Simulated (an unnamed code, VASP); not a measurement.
Hf: VASP beside the unnamed code

Contents of INCAR:

```
ALGO = Normal
DIPOL = 0.5 0.5 0.334
EDIFF = 1E-6
ENCUT = 400
GGA = CA
GGA_COMPAT = False
IDIPOL = 3
ISIF = 2
ISMEAR = 1
LASPH = True
LCHARG = False
LDIPOL = True
LREAL = False
LWAVE = False
NBANDS = 72
NELM = 120
NELMDL = -8
PREC = Accurate
SIGMA = 0.1
```

File KPOINTS:

```
k-points
0
Gamma
  9 9 1
```

File POSCAR:

```
Hf
1.0
    0.0000000284      5.4114904292      0.0000000000
   -4.6864881983     -2.7057451900      0.0000000000
    0.0000000000      0.0000000000     28.8357822815
Hf
12
Direct
    0.6666670000      0.6666670000      0.2080748128
    0.3333330000      1.0000000000      0.2080748128
    0.0000000000      0.3333330000      0.2080748128
    0.3334384166      0.3335913796      0.2883966826
    0.0001529629      0.6665615834      0.2883966826
    0.6664086204     -0.0001529629      0.2883966826
    0.6662540001      0.6661768089      0.3764981873
    0.3338231911      1.0000771912      0.3764981873
   -0.0000771912      0.3337459999      0.3764981873
    0.3244149040      0.3237021550      0.4619543786
   -0.0007127490      0.6755850960      0.4619543786
    0.6762978450      0.0007127490      0.4619543786
```

Input for the unnamed code:

```yaml
crystal:
  lattice:
    - [2.84e-08, 5.4114904292, 0.0]
    - [-4.6864881983, -2.70574519, 0.0]
    - [0.0, 0.0, 28.8357822815]
  atoms:
    - { symbol: Hf, position: [0.666667, 0.666667, 0.2080748128] }
    - { symbol: Hf, position: [0.333333, 1.0, 0.2080748128] }
    - { symbol: Hf, position: [0.0, 0.333333, 0.2080748128] }
    - { symbol: Hf, position: [0.3334384166, 0.3335913796, 0.2883966826] }
    - { symbol: Hf, position: [0.0001529629, 0.6665615834, 0.2883966826] }
    - { symbol: Hf, position: [0.6664086204, -0.0001529629, 0.2883966826] }
    - { symbol: Hf, position: [0.6662540001, 0.6661768089, 0.3764981873] }
    - { symbol: Hf, position: [0.3338231911, 1.0000771912, 0.3764981873] }
    - { symbol: Hf, position: [-7.71912e-05, 0.3337459999, 0.3764981873] }
    - { symbol: Hf, position: [0.324414904, 0.323702155, 0.4619543786] }
    - { symbol: Hf, position: [-0.000712749, 0.675585096, 0.4619543786] }
    - { symbol: Hf, position: [0.676297845, 0.000712749, 0.4619543786] }
basis:
  ecutwfc: 420
kpoints:
  mp_grid: { grid: [9, 9, 1] }
hamiltonian:
  xc: lda
  pseudopotentials: { kind: paw, paw: { folder: soft_1 } }
scf:
  occupations: { method: methfessel_paxton, width: 0.1 }
  n_extra_bands: 14
  max_iter: 160
output:
  forces: true
  eigenvalues: true
efield:
  axis: 3
  dipole_correction: true
```

Alike in both runs: task single point; functional LDA; k mesh 9 × 9 × 1; occupations methfessel-paxton of order 1, width 0.1 eV; no spin polarisation.

```csv
,VASP,unnamed code
version,VASP 6.6.1,unnamed code
potentials or method,"VASP PAW LDA potentials, release 64 (Hf_pv)","scalar-relativistic, plane waves, PAW"
plane-wave cutoff (eV),400,420
valence electrons in the cell,120,312
```

```csv
,VASP,unnamed code,unnamed code less VASP
gap on the k mesh at the Fermi level (eV),none,none,-
rms of the force components (eV/Å),0.326,0.323,-0.0022
```

The unnamed code warns that its potentials were made for another functional, while VASP's fit it. LDA's correlation is that of Perdew and Zunger in VASP and of Perdew and Wang (1992) in the unnamed code. Atom by atom the forces differ by 0.005 eV/Å (rms over components). A gap of «none» marks a metal or a gap that the smearing closes. VASP's potentials hold 120 valence electrons a cell and the unnamed code's 312, so a difference there can come from the potentials and not from the codes.

Spin-orbit coupling is off throughout.

Time and hardware:

- unnamed code: 23 s of wall time on 8 threads of an AMD EPYC 9R14 (Zen 4), started by `dft run input.yaml --threads 8 --pin off --max-ram 24576MiB --backend cpu --events-out ev --progress --plain --runs-dir out`.

Each run was timed once on a shared host, so it is rough. A run may also have computed things that aren't shown. The unnamed code was a development build. These times show the scale of the cost.
